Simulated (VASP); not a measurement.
## BiTe: single point with LDA

BiTe:

```
CELL_PARAMETERS angstrom
0.00000 3.21882 3.21882
3.23500 -0.01617 3.23500
3.23500 3.23500 -0.01617
ATOMIC_POSITIONS crystal
Bi 0.00000 0.00000 0.00000
Te 0.50000 0.50000 0.50000
```

This cell differs from its parent crystal: strain -0.0100 x Voigt [0, 0, 0, 1, 0, 0].

```yaml
Program: VASP 6.6.1
Task: single point
Functional: LDA
Potentials_or_basis: VASP PAW LDA potentials, release 64 (Bi_d, Te)
Cutoff: 520 eV
k_mesh: 14 × 14 × 14
Occupations: methfessel-paxton, width 0.02 eV
Spin: no spin polarisation
```

* Pressure: -2.8 GPa
* Band gap on the k mesh: zero (an odd number of electrons rules out a gap without spin polarisation)

Levels at points of the mesh, in eV from the Fermi level:
| k point | band 6 | band 7 | band 8 | band 9 | band 10 | band 11 | band 12 | band 13 | band 14 | band 15 |
| --- | --- | --- | --- | --- | --- | --- | --- | --- | --- | --- |
| (0.00, 0.00, 0.00) | -13.55 | -8.19 | -2.59 | -2.54 | -2.50 | 2.09 | 2.10 | 2.12 | 4.61 | 4.67 |
| (0.50, 0.00, 0.00) | -11.60 | -11.27 | -1.93 | -1.91 | -1.62 | -0.91 | -0.69 | -0.66 | 7.27 | 7.72 |
| (0.00, 0.50, 0.00) | -11.61 | -11.29 | -1.90 | -1.87 | -1.58 | -0.86 | -0.64 | -0.62 | 7.24 | 7.68 |
| (0.50, 0.50, 0.00) | -11.80 | -9.99 | -5.66 | -4.01 | -4.01 | 2.22 | 3.53 | 3.53 | 4.88 | 8.68 |
| (0.00, 0.50, 0.50) | -11.80 | -9.99 | -5.66 | -4.06 | -3.96 | 2.22 | 3.51 | 3.55 | 4.88 | 8.68 |

Run time: 3.9 min on 1 thread of AMD EPYC 9R45 96-Core Processor (Zen 5), with other jobs on the host, peak memory 0.56 GiB.

Caveat: the cell differs from its parent crystal (strain -0.0100 x Voigt [0, 0, 0, 1, 0, 0]); spin-orbit coupling is left out, which moves the levels of the heavy elements; an odd number of electrons without spin polarisation forces a metal; a magnetic or distorted state may lie lower.
